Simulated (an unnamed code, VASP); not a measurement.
# Bi2Se3 in VASP and in the unnamed code

```
Se Bi
1.0
     4.10108    0.00000    0.00000
    -2.05054    3.55164    0.00000
     0.00000    0.00000   37.84000
Se Bi
3 2
Direct
  0.66667 0.33333 0.18459
  0.00000 0.00000 0.27775
  0.33333 0.66667 0.37091
  0.33333 0.66667 0.22667
  0.66667 0.33333 0.32883
```

Alike in both runs: functional revPBE; dispersion D3(BJ); k mesh 12 × 12 × 1; occupations gaussian, width 0.03 eV; no spin polarisation.

The unnamed code relaxed the structure, and its values are those at the end. VASP's run is a single point on that final structure, the one shown.

```csv
,VASP,unnamed code
version,VASP 6.6.1,unnamed code
potentials or method,"VASP PAW PBE potentials, release 64 (Se, Bi_d)","scalar-relativistic, plane waves, PAW"
plane-wave cutoff (eV),400,420
valence electrons in the cell,48,78
```

The unnamed code gave:

```
gap on the k mesh at the Fermi level (eV) : 1.05
least direct gap on the mesh (eV)         : 1.36
rms of the force components (eV/Å)        : 0.000
```

**Question.** Which values does VASP return?

**Answer.** gap on the k mesh at the Fermi level (eV): 1.04; least direct gap on the mesh (eV): 1.36; rms of the force components (eV/Å): 0.005.

VASP's potentials were made for PBE, not for revPBE. VASP's potentials hold 48 valence electrons a cell and the unnamed code's 78, so a difference there can come from the potentials and not from the codes. The unnamed code's warnings: slab cell height set, structure snapped to symmetry, xc potential rough in thin density.

Neither program's run includes spin-orbit coupling.

Cost of the runs:

- unnamed code: 71 s of wall time on 2 threads of an AMD EPYC 7R13 (Zen 3), started by `dft run input.yaml --threads 2 --pin off --max-ram 32768MiB --backend cpu --events-out ev --progress --plain --runs-dir out`.

Each run was timed once on a host shared with other jobs, which can slow it. The unnamed code's time covers its whole relaxation, of 6 steps. The unnamed code was a development build.
